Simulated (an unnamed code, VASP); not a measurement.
**GeF5 in VASP and in the unnamed code**

File INCAR:

```
PREC = Accurate
ENCUT = 520
EDIFF = 1E-7
ISMEAR = 0
SIGMA = 0.1
LREAL = F
LASPH = T
NELM = 100
ALGO = Normal
ISIF = 2
LWAVE = F
LCHARG = F
GGA = PE
NBANDS = 34
```

File KPOINTS:

```
regular mesh
0
Gamma
  6 6 6
```

POSCAR

```
GeF5
1.0
    1.8711466300     -5.4922878500      0.0000000000
    1.8711466300      5.4922878500      0.0000000000
    0.0000000000      0.0000000000      3.7369469700
Ge F
1 5
Direct
    0.0000000000      0.0000000000      0.0000000000
    0.3365818300      0.6634181700      0.0000000000
    0.6634181700      0.3365818300      0.0000000000
    0.5000000000      0.5000000000      0.5000000000
    0.8341655700      0.1658344300      0.5000000000
    0.1658344300      0.8341655700      0.5000000000
```

Input for the unnamed code:

```yaml
crystal:
  lattice:
    - [1.87114663, -5.49228785, 0.0]
    - [1.87114663, 5.49228785, 0.0]
    - [0.0, 0.0, 3.73694697]
  atoms:
    - { symbol: Ge, position: [0.0, 0.0, 0.0] }
    - { symbol: F, position: [0.33658183, 0.66341817, 0.0] }
    - { symbol: F, position: [0.66341817, 0.33658183, 0.0] }
    - { symbol: F, position: [0.5, 0.5, 0.5] }
    - { symbol: F, position: [0.83416557, 0.16583443, 0.5] }
    - { symbol: F, position: [0.16583443, 0.83416557, 0.5] }
basis:
  ecutwfc: 420
kpoints:
  mp_grid: { grid: [6, 6, 6] }
hamiltonian:
  xc: pbe
scf:
  occupations: { method: gaussian, width: 0.1 }
  lower_state_search: "off"
output:
  forces: true
  stress: true
  eigenvalues: true
```

Change from the starting cell: species swapped into the HfPd5 type (Cmmm, No. 65).

Alike in both runs: task single point; functional PBE; k mesh 6 × 6 × 6; occupations gaussian, width 0.1 eV; no spin polarisation.

```csv
,VASP,unnamed code
version,VASP 6.6.1,unnamed code
potentials or method,"VASP PAW PBE potentials, release 64 (Ge_d, F)","scalar-relativistic, plane waves, PAW"
plane-wave cutoff (eV),520,420
valence electrons in the cell,49,49
```

|  | VASP | unnamed code | unnamed code less VASP |
| --- | --- | --- | --- |
| gap on the k mesh at the Fermi level (eV) | none | none | - |
| pressure (GPa) | -11.3 | -10.9 | +0.38 |
| traceless stress, the component that is largest in VASP (GPa) | -3.67 | -3.68 | -0.012 |
| rms of the force components (eV/Å) | 0.519 | 0.524 | +0.0051 |

Atom by atom the forces differ by 0.005 eV/Å (rms over components). A gap of «none» marks a metal or a gap that the smearing closes.

How long it took:

- unnamed code: 17 s of wall time on 1 thread of an Intel Xeon at 2.5 GHz (Skylake/Cascade Lake), started by `dft run input.yaml --threads 1 --pin off --max-ram 2560MiB --backend cpu --events-out ev --progress --plain --runs-dir out`.

Each run was timed once on a shared host, so it is rough. A time includes anything else that the run computed. The unnamed code was a development build.
